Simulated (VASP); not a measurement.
The system is YSb.

```xyz
2
Lattice="0.0000 3.0950 3.0950 3.0950 0.0000 3.0950 3.0950 3.0950 0.0000" Properties=species:S:1:pos:R:3 pbc="T T T"
Y     3.0950    3.0950    3.0950
Sb    0.0000    0.0000    0.0000
```

| Property | Result |
| --- | --- |
| Program | VASP 6.6.1 |
| Task | relaxation of cell and atoms |
| Functional | PBEsol |
| Dispersion | D3(BJ) |
| Potentials or basis | VASP PAW PBE potentials, release 64 (Y_sv, Sb) |
| Cutoff | 500 eV |
| k mesh | 12 × 12 × 12 |
| Occupations | gaussian, width 0.1 eV |
| Spin | no spin polarisation |

At the start: pressure -4.5 GPa; volume 29.65 Å³/atom.

Q: Where does the relaxation end?

A: Over 6 steps the energy falls by 32.2 meV/atom and the volume is 27.51 Å³/atom (-7.2 %); space group Fm-3m (No. 225, to 0.1 Å) before and after.

Step by step:
```csv
step,energy change (eV),largest force (eV/Å),pressure (GPa),volume (Å³)
1,0.0000,0.0000,-4.53,59.29
2,-0.0344,0.0000,3.80,52.38
3,-0.0644,0.0000,-0.02,55.03
4,-0.0644,0.0000,0.09,54.95
5,-0.0644,0.0000,-0.06,55.06
6,-0.0644,0.0000,0.00,55.02
```

Final structure:
```yaml
crystal:
  lattice:
    - [0.00000, 3.01873, 3.01873]
    - [3.01873, 0.00000, 3.01873]
    - [3.01873, 3.01873, 0.00000]
  atoms:
    - { symbol: Y, position: [0.50000, 0.50000, 0.50000] }
    - { symbol: Sb, position: [0.00000, 0.00000, 0.00000] }
```

Caveat: the PAW data sets were made with another functional, which shifts forces and pressure a little.

The PBEsol+D3(BJ) cell relaxation behind this (2 atoms in its input) took 2.2 min of wall time on one MPI rank of Intel Xeon 8481C. Launch command: `mpirun -np 1 vasp_std > vasp.out`. The host was shared, so the time is rough.
